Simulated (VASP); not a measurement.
# Zr16CO in VASP: single point with PBE+D3(BJ)

Aim: the single point of Zr16CO with PBE+D3(BJ).

Program: VASP 6.6.1. These are calculated values, not measurements. Logs are shortened: lines on timing, memory, paths and dates and some standing lists are left out, and cuts for length are marked.

**1. The cell of the first run**

The cell holds a slab with vacuum, 18 atoms: a = 6.366 Å, b = 6.366 Å, c = 26.389 Å, α = 90.00°, β = 90.00°, γ = 120.00°.

**2. Single point, PBE+D3(BJ)**

INCAR reads:

```
  PREC = Accurate
  ENCUT = 520
  EDIFF = 1E-6
  ISMEAR = 0
  SIGMA = 0.1
  LREAL = Auto
  LASPH = T
  NELM = 100
  ALGO = Normal
  ISIF = 2
  LWAVE = F
  LCHARG = F
  LDIPOL = T
  IDIPOL = 3
  DIPOL = 0.5 0.5 0.331
  GGA = PE
  IVDW = 12
  NBANDS = 116
```

KPOINTS reads:

```
Automatic mesh
0
Gamma
  6 6 1
```

POSCAR reads:

```
Zr16CO
1.0
    6.3664247930      0.0000000000      0.0000000000
   -3.1832123965      5.5134856020      0.0000000000
    0.0000000000      0.0000000000     26.3887892199
Zr O C
16 1 1
Direct
    0.3333333333      0.1666666667      0.1515795199
    0.3333333333      0.6666666667      0.1515795199
    0.8333333333      0.1666666667      0.1515795199
    0.8333333333      0.6666666667      0.1515795199
    0.1666666667      0.3333333333      0.2484984142
    0.1666666667      0.8333333333      0.2484984142
    0.6666666667      0.3333333333      0.2484984142
    0.6666666667      0.8333333333      0.2484984142
    0.3333333333      0.1666666667      0.3480502090
    0.3333333333      0.6666666667      0.3480502090
    0.8333333333      0.1666666667      0.3480502090
    0.8333333333      0.6666666667      0.3480502090
    0.1666666667      0.3333333333      0.4410505205
    0.1666666667      0.8333333333      0.4410505205
    0.6666666667      0.3333333333      0.4410505205
    0.6666666667      0.8333333333      0.4410505205
    0.5000000000      0.5000000000      0.5774720884
    0.5000000000      0.5000000000      0.6210512003
```

Potentials or basis: VASP PAW PBE potentials, release 64 (Zr_sv, O, C).

The run is started by

```sh
$ cat potpaw_PBE.64/Zr_sv/POTCAR potpaw_PBE.64/O/POTCAR potpaw_PBE.64/C/POTCAR > POTCAR
$ mpirun -np 1 vasp_std > vasp.out
```

OUTCAR:

```text
PREC = Accurate
   ENCUT = 520
   EDIFF = 1E-6
   ISMEAR = 0
   LREAL = Auto
   LASPH = T
   NELM = 100
   ISIF = 2
   GGA = PE
   IVDW = 12
 IVDW          = 12

 ion  position               nearest neighbor table
   1  0.333  0.167  0.152-   5 3.15   6 3.15   7 3.15   4 3.18   2 3.18   2 3.18   4 3.18   3 3.18
                             3 3.18
   2  0.333  0.667  0.152-   6 3.15   5 3.15   8 3.15   3 3.18   1 3.18   1 3.18   3 3.18   4 3.18
                             4 3.18
   3  0.833  0.167  0.152-   7 3.15   8 3.15   5 3.15   4 3.18   2 3.18   4 3.18   2 3.18   1 3.18
                             1 3.18
   4  0.833  0.667  0.152-   8 3.15   7 3.15   6 3.15   3 3.18   1 3.18   3 3.18   1 3.18   2 3.18
                             2 3.18
   5  0.167  0.333  0.248-   1 3.15   2 3.15   3 3.15   6 3.18   8 3.18   6 3.18   8 3.18   7 3.18
                             7 3.18   9 3.21  10 3.21  11 3.21
   6  0.167  0.833  0.248-   2 3.15   1 3.15   4 3.15   5 3.18   7 3.18   5 3.18   7 3.18   8 3.18
                             8 3.18  10 3.21   9 3.21  12 3.21
   7  0.667  0.333  0.248-   3 3.15   4 3.15   1 3.15   6 3.18   8 3.18   8 3.18   6 3.18   5 3.18
                             5 3.18  11 3.21  12 3.21   9 3.21
   8  0.667  0.833  0.248-   4 3.15   3 3.15   2 3.15   5 3.18   7 3.18   7 3.18   5 3.18   6 3.18
                             6 3.18  12 3.21  11 3.21  10 3.21
   9  0.333  0.167  0.348-  13 3.07  14 3.07  15 3.07  12 3.18  10 3.18  10 3.18  12 3.18  11 3.18
                            11 3.18   5 3.21   6 3.21   7 3.21
  10  0.333  0.667  0.348-  14 3.07  13 3.07  16 3.07  11 3.18   9 3.18   9 3.18  11 3.18  12 3.18
                            12 3.18   6 3.21   5 3.21   8 3.21
  11  0.833  0.167  0.348-  15 3.07  16 3.07  13 3.07  12 3.18  10 3.18  12 3.18  10 3.18   9 3.18
                             9 3.18   7 3.21   8 3.21   5 3.21
  12  0.833  0.667  0.348-  16 3.07  15 3.07  14 3.07  11 3.18   9 3.18  11 3.18   9 3.18  10 3.18
                            10 3.18   8 3.21   7 3.21   6 3.21
  13  0.167  0.333  0.441-   9 3.07  10 3.07  11 3.07  14 3.18  16 3.18  14 3.18  16 3.18  15 3.18
                            15 3.18
  14  0.167  0.833  0.441-  10 3.07   9 3.07  12 3.07  13 3.18  15 3.18  13 3.18  15 3.18  16 3.18
                            16 3.18
  15  0.667  0.333  0.441-  11 3.07  12 3.07   9 3.07  14 3.18  16 3.18  16 3.18  14 3.18  13 3.18
                            13 3.18
  16  0.667  0.833  0.441-  12 3.07  11 3.07  10 3.07  13 3.18  15 3.18  15 3.18  13 3.18  14 3.18
                            14 3.18
  17  0.500  0.500  0.577-  18 1.15
  18  0.500  0.500  0.621-  17 1.15

  LATTYP: Found a hexagonal cell.
 ALAT       =     6.3664247930
 C/A-ratio  =     4.1449934740

  Lattice vectors:

 A1 = (   6.3664247930,   0.0000000000,   0.0000000000)
 A2 = (  -3.1832123965,   5.5134856020,   0.0000000000)
 A3 = (   0.0000000000,   0.0000000000,  26.3887892199)

Analysis of symmetry for initial positions (statically):
=====================================================================
 Subroutine PRICEL returns:
 Original cell was already a primitive cell.

 Routine SETGRP: Setting up the symmetry group for a
 hexagonal supercell.

 Subroutine GETGRP returns: Found  6 space group operations
 (whereof  2 operations were pure point group operations)
 out of a pool of 24 trial point group operations.

The static configuration has the point symmetry C_1h.
 The point group associated with its full space group is C_3v.

Analysis of symmetry for dynamics (positions and initial velocities):
=====================================================================
 Subroutine PRICEL returns:
 Original cell was already a primitive cell.

 Routine SETGRP: Setting up the symmetry group for a
 hexagonal supercell.

 Subroutine GETGRP returns: Found  6 space group operations
 (whereof  2 operations were pure point group operations)
 out of a pool of 24 trial point group operations.

The dynamic configuration has the point symmetry C_1h.
 The point group associated with its full space group is C_3v.

 Subroutine INISYM returns: Found  6 space group operations
 (whereof  2 operations are pure point group operations),
 and found     1 'primitive' translations

----------------------------------------------------------------------------------------

                                     Primitive cell

  volume of cell :     926.2779

  direct lattice vectors                    reciprocal lattice vectors
     6.366424793  0.000000000  0.000000000     0.157074030  0.090686734  0.000000000
    -3.183212397  5.513485602  0.000000000     0.000000000  0.181373467  0.000000000
[... 65 lines left out ...]
     0.000000000  0.000000000  0.000000000

 Subroutine IBZKPT returns following result:
 ===========================================

 Found      7 irreducible k-points:

 Following reciprocal coordinates:
            Coordinates               Weight
  0.000000  0.000000  0.000000      1.000000
  0.166667  0.000000  0.000000      6.000000
  0.333333  0.000000  0.000000      6.000000
  0.500000  0.000000  0.000000      3.000000
  0.166667  0.166667  0.000000      6.000000
  0.333333  0.166667  0.000000     12.000000
  0.333333  0.333333  0.000000      2.000000
   k-points           NKPTS =      7   k-points in BZ     NKDIM =      7   number of bands    NBANDS=    116
   number of dos      NEDOS =    301   number of ions     NIONS =     18
   total plane-waves  NPLWV = 451584
   dimension x,y,z NGX =    48 NGY =   48 NGZ =  196
   dimension x,y,z NGXF=    96 NGYF=   96 NGZF=  392
   ions per type =              16   1   1
   NGX,Y,Z   is equivalent  to a cutoff of  12.53, 12.53, 12.35 a.u.
   NGXF,Y,Z  is equivalent  to a cutoff of  25.07, 25.07, 24.70 a.u.
 SYSTEM =  unknown system
   PREC   = accura    normal or accurate (medium, high low for compatibility)
   ISTART =      0    job   : 0-new  1-cont  2-samecut
   ICHARG =      2    charge: 1-file 2-atom 10-const
   ISPIN  =      1    spin polarized calculation?
   LNONCOLLINEAR =      F non collinear calculations
   LSORBIT =      F    spin-orbit coupling
   LASPH  =      T    aspherical Exc in radial PAW
   ENCUT  =  520.0 eV  38.22 Ry    6.18 a.u.  11.84 11.84 49.07*2*pi/ulx,y,z
   NELM   =    100;   NELMIN=  2; NELMDL= -5     # of ELM steps
   EDIFF  = 0.1E-05   stopping-criterion for ELM
   LREAL  =      T    real-space projection
   EDIFFG = 0.1E-04   stopping-criterion for IOM
   NSW    =      0    number of steps for IOM
   IBRION =     -1    ionic relax: 0-MD 1-quasi-New 2-CG
   NFREE  =      0    steps in history (QN), initial steepest desc. (CG)
   ISIF   =      2    stress and relaxation
   ISYM   =      2    0-nonsym 1-usesym 2-fastsym
   POTIM  = 0.5000    time-step for ionic-motion
   TEBEG  =    0.0;   TEEND  =   0.0 temperature during run
   PSTRESS=    0.0 pullay stress
   NELECT =     202.0000    total number of electrons
   NUPDOWN=      -1.0000    fix difference up-down
   EMIN   =  10.00;   EMAX   =-10.00  energy-range for DOS
   EFERMI =   0.00;   METHOD = LEGACY
   ISMEAR =     0;   SIGMA  =   0.10  broadening in eV -4-tet -1-fermi 0-gaus
   EFERMI_NEDOS =   21; number of points for ismear=-14 and -15
   IALGO  =     38    algorithm
   IMIX   =      4    mixing-type and parameters
     AMIX     =   0.40;   BMIX     =  1.00
     AMIX_MAG =   1.60;   BMIX_MAG =  1.00
  volume/ion in A,a.u.               =      51.46       347.27
  Fermi-wavevector in a.u.,A,eV,Ry     =   0.985398  1.862132 13.211373  0.971008
  Thomas-Fermi vector in A             =   2.116702
   LORBIT       =      0    0 simple, 1 ext, 2 COOP (PROOUT), +10 PAW based schemes
   GGA     = PE    functional components
   LHFCALC =     F    Hartree Fock is set to
   AEXX    =    0.0000 exact exchange contribution
   IVDW    =    12    specifies the selected vdW correction
   LEPSILON=     F    determine dielectric tensor
   LRPA    =     F    only Hartree local field effects (RPA)
 non-spin polarized calculation
 Gauss-broadening in eV      SIGMA  =   0.10
  energy-cutoff  :      520.00
  volume of cell :      926.28
 maximum number of plane-waves:     24984
 NGX is ok and might be reduce to    48

 dipolmoment           0.000000      0.000000      2.007114 electrons x Angstroem

 number of electron     202.0000001 magnetization

 dipolmoment           0.000000      0.000000     -0.005530 electrons x Angstroem

 Free energy of the ion-electron system (eV)
  ---------------------------------------------------
  ext. energy  EPLUGINS =         0.00000000
  ---------------------------------------------------
  free energy    TOTEN  =      -143.81492698 eV

  energy without entropy =     -143.66823545  energy(sigma->0) =     -143.74158122

 E-fermi :   1.3893     XC(G=0):  -5.5121

 val. band max:        1.3669814351   @ k =   0.1667   0.1667   0.0000
 cond. band min:       1.3957544506   @ k =   0.1667   0.1667   0.0000
 fundamental gap:      0.0287730155
 Fermi energy:         1.3893209196

 k-point     1 :       0.0000    0.0000    0.0000
  band No.  band energies     occupation
      1     -47.5667      2.00000
      2     -47.5200      2.00000
      3     -47.4629      2.00000
      4     -47.4629      2.00000
      5     -47.4614      2.00000
      6     -47.4139      2.00000
[... 801 lines left out ...]
    112       1.6755      0.00005
    113       1.8453      0.00000
 [bands above 113 left out]

------------------------ aborting loop because EDIFF is reached ----------------------------------------

 vacuum level on the upper side and lower side of the slab       (xc-potential included)        -0.023         0.009

 Edisp (eV)   -6.65702

 E8    (eV) :    -3.5006

  FORCE on cell =-STRESS in cart. coord.  units (eV):
  Direction    XX          YY          ZZ          XY          YZ          ZX
  --------------------------------------------------------------------------------------
  -------------------------------------------------------------------------------------
  Total      -6.76372    -6.76372    -5.03216     0.00000    -0.00000     0.00000
  in kB     -11.69916   -11.69916    -8.70410     0.00000    -0.00000     0.00000
  external pressure =      -10.70 kB  Pullay stress =        0.00 kB

 VOLUME and BASIS-vectors are now :
 -----------------------------------------------------------------------------
  energy-cutoff  :      520.00
  volume of cell :      926.28
      direct lattice vectors                 reciprocal lattice vectors
     6.366424793  0.000000000  0.000000000     0.157074030  0.090686734  0.000000000
    -3.183212397  5.513485602  0.000000000     0.000000000  0.181373467  0.000000000
     0.000000000  0.000000000 26.388789220     0.000000000  0.000000000  0.037894880

 POSITION                                       TOTAL-FORCE (eV/Angst)
 -----------------------------------------------------------------------------------
      1.59161      0.91891      4.00000         0.000000     -0.006860      0.403494
     -0.00000      3.67566      4.00000        -0.005941      0.003430      0.403494
      4.77482      0.91891      4.00000        -0.000000     -0.000000      0.399890
      3.18321      3.67566      4.00000         0.005941      0.003430      0.403494
      0.00000      1.83783      6.55757        -0.004352     -0.002512     -0.440027
     -1.59161      4.59457      6.55757        -0.000000     -0.000000     -0.418614
[... 10 lines left out ...]
      1.59161      2.75674     15.23879        -0.000000     -0.000000      0.696760
      1.59161      2.75674     16.38879        -0.000000     -0.000000     -0.670688
 -----------------------------------------------------------------------------------
    total drift:                                0.000000      0.000000     -0.028740

  FREE ENERGIE OF THE ION-ELECTRON SYSTEM (eV)
  ---------------------------------------------------
  free  energy   TOTEN  =      -150.4719489066 eV

  energy  without entropy=     -150.3252573831  energy(sigma->0) =     -150.39860314

 vacuum level on the upper side and lower side of the slab         5.568         5.599
```

Wall time 45 min (1 thread of Intel Xeon 8259CL, shared host); peak memory 1.2 GiB.

Results:

- Free energy: -150.4719 eV
- Largest force: 0.697 eV/Å
- Band gap on the k mesh: zero (bands 101 and 102 overlap by 1.12 eV)
- Dispersion energy per atom: -0.370 eV

Forces on the atoms (eV/Å):
```
Zr   0.000 -0.007  0.403
Zr  -0.006  0.003  0.403
Zr   0.000  0.000  0.400
Zr   0.006  0.003  0.403
Zr  -0.004 -0.003 -0.440
Zr   0.000  0.000 -0.419
Zr   0.004 -0.003 -0.440
Zr   0.000  0.005 -0.440
Zr   0.000  0.019  0.074
Zr   0.016 -0.009  0.074
Zr   0.000  0.000  0.052
Zr  -0.016 -0.009  0.074
Zr  -0.018 -0.010 -0.037
Zr   0.000  0.000 -0.059
Zr   0.018 -0.010 -0.037
Zr   0.000  0.020 -0.037
O    0.000  0.000  0.697
C    0.000  0.000 -0.671
```

Levels at points of the mesh, in eV from the Fermi level:
| k point | band 97 | band 98 | band 99 | band 100 | band 101 | band 102 |
| --- | --- | --- | --- | --- | --- | --- |
| (0.00, 0.00, 0.00) | 0.05 | 0.05 | 0.07 | 0.54 | 0.66 | 0.82 |
| (0.50, 0.00, 0.00) | -0.62 | -0.35 | -0.34 | -0.29 | -0.29 | -0.18 |

The gap in the log of VASP goes by the Fermi energy; the results here count the filled bands.